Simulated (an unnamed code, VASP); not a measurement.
**Lu2NF3: VASP beside the unnamed code**

```
Lu N F
1.0
     3.90800    0.00000    0.00000
     0.00000    3.90800    0.00000
     0.00000    0.00000    5.54644
Lu N F
2 1 3
Direct
  0.00000 0.50000 0.80274
  0.50000 0.00000 0.19726
  0.00000 0.00000 0.00000
  0.50000 0.50000 0.00000
  0.00000 0.50000 0.41769
  0.50000 0.00000 0.58231
```

Change from the starting cell: species swapped into the Zr2CuSb3 type (P-4m2, No. 115).

Alike in both runs: functional PBE; k mesh 8 × 8 × 6; occupations gaussian, width 0.02 eV; no spin polarisation.

The unnamed code relaxed the structure, and its values are those at the end. VASP's run is a single point on that final structure, the one shown.

|  | VASP | unnamed code |
| --- | --- | --- |
| version | VASP 6.6.1 | unnamed code |
| potentials or method | VASP PAW PBE potentials, release 64 (Lu, N, F) | scalar-relativistic, plane waves, PAW |
| plane-wave cutoff (eV) | 520 | 420 |
| valence electrons in the cell | 76 | 76 |

VASP gave:

```
gap on the k mesh at the Fermi level (eV) : 1.53
least direct gap on the mesh (eV)         : 2.65
pressure (GPa)                            : 0.8
rms of the force components (eV/Å)        : 0.038
```

Problem. What did the unnamed code give for the same quantities?

Solution. gap on the k mesh at the Fermi level (eV): 1.56; least direct gap on the mesh (eV): 2.67; pressure (GPa): 0.0; rms of the force components (eV/Å): 0.003.

The functional is the same, so the differences come from potentials, cutoffs and numerics.

Spin-orbit coupling is off throughout.

Time and hardware:

- unnamed code: 247 s of wall time on 1 thread of an Arm Neoverse V2, started by `dft run input.yaml --threads 1 --pin off --max-ram 2560MiB --backend cpu --events-out ev --progress --plain --runs-dir out`.

Each time is that of a single run on a host shared with other jobs, which can slow it. The unnamed code's time covers its whole relaxation, of 7 steps. The unnamed code was a development build.
